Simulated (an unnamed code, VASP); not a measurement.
BRu2 in VASP and in the unnamed code

File POSCAR:

```
BRu2
1.0
    0.0000000000      3.5613440000      3.5613440000
    3.5613440000      0.0000000000      3.5613440000
    3.5613440000      3.5613440000      0.0000000000
B Ru
2 4
Direct
    0.0000000000      0.0000000000      0.0000000000
    0.2500000000      0.2500000000      0.2500000000
    0.6250000000      0.6250000000      0.6250000000
    0.1250000000      0.6250000000      0.6250000000
    0.6250000000      0.6250000000      0.1250000000
    0.6250000000      0.1250000000      0.6250000000
```

File INCAR.step1:

```
SYSTEM = BRu2
PREC = Accurate
ENCUT = 550
ISMEAR = -1
SIGMA = 0.1
LREAL = .False.
LASPH = .True.
NELM = 120
NBANDS = 40
GGA = PE
ALGO = Normal
EDIFF = 1E-5
LWAVE = .True.
LCHARG = .False.
GGA_COMPAT = .False.
```

Contents of INCAR.step2:

```
SYSTEM = BRu2
PREC = Accurate
ENCUT = 550
EDIFF = 1E-6
ISMEAR = -1
SIGMA = 0.1
LREAL = .False.
LASPH = .True.
NELM = 120
ALGO = Normal
ISIF = 2
LWAVE = .False.
LCHARG = .False.
METAGGA = R2SCAN
LMIXTAU = .True.
NBANDS = 40
ISTART = 1
GGA_COMPAT = .False.
```

File KPOINTS:

```
regular mesh
0
Gamma
  8 8 8
  0 0 0
```

Input for the unnamed code:

```yaml
crystal:
  lattice:
    - [0.0, 3.561344, 3.561344]
    - [3.561344, 0.0, 3.561344]
    - [3.561344, 3.561344, 0.0]
  atoms:
    - { symbol: B, position: [0.0, 0.0, 0.0] }
    - { symbol: B, position: [0.25, 0.25, 0.25] }
    - { symbol: Ru, position: [0.625, 0.625, 0.625] }
    - { symbol: Ru, position: [0.125, 0.625, 0.625] }
    - { symbol: Ru, position: [0.625, 0.625, 0.125] }
    - { symbol: Ru, position: [0.625, 0.125, 0.625] }
  symmetry: { tolerance: 0.0003 }
kpoints:
  mp_grid: { grid: [8, 8, 8], shift: [0, 0, 0] }
  band_path:
    path:
      - [0.0, 0.0, 0.0]
      - [0.5, 0.0, 0.5]
      - [0.625, 0.25, 0.625]
      - [0.375, 0.375, 0.75]
      - [0.0, 0.0, 0.0]
      - [0.5, 0.5, 0.5]
      - [0.5, 0.25, 0.75]
      - [0.5, 0.0, 0.5]
    npoints: 8
magnetization:
  spin_polarized: false
scf:
  occupations: { method: fermi_dirac }
  lower_state_search: "off"
  max_iter: 200
hamiltonian:
  pseudopotentials: { kind: paw }
  xc: r2scan
basis:
  ecutwfc: 500
  fft_grid_basis: typed
output:
  forces: true
  stress: true
  eigenvalues: true
  bader: true
  populations: true
  elf: true
  write_potential: true
  volumetric_format: npy
  dos:
    e_range: [-12, 8]
    de: 0.05
    projected: { site_lists: { B: [B], Ru: [Ru] } }
checkpoint:
  read: saved_state
```

Alike in both runs: task single point; functional r2SCAN; k mesh 8 × 8 × 8; no spin polarisation.

```csv
,VASP,unnamed code
version,VASP 6.6.1,unnamed code
potentials or method,"VASP PAW PBE potentials, release 64 (B, Ru_pv), cutoff 550 eV",PAW plane waves
occupations,"fermi-dirac, width 0.1 eV",fermi-dirac
valence electrons in the cell,62,70
```

```csv
,VASP,unnamed code,unnamed code less VASP
pressure (GPa),-12.2,-12.9,-0.68
```

VASP's potentials were made for PBE, not for r2SCAN. VASP's potentials hold 62 valence electrons a cell and the unnamed code's 70, so a difference there can come from the potentials and not from the codes.
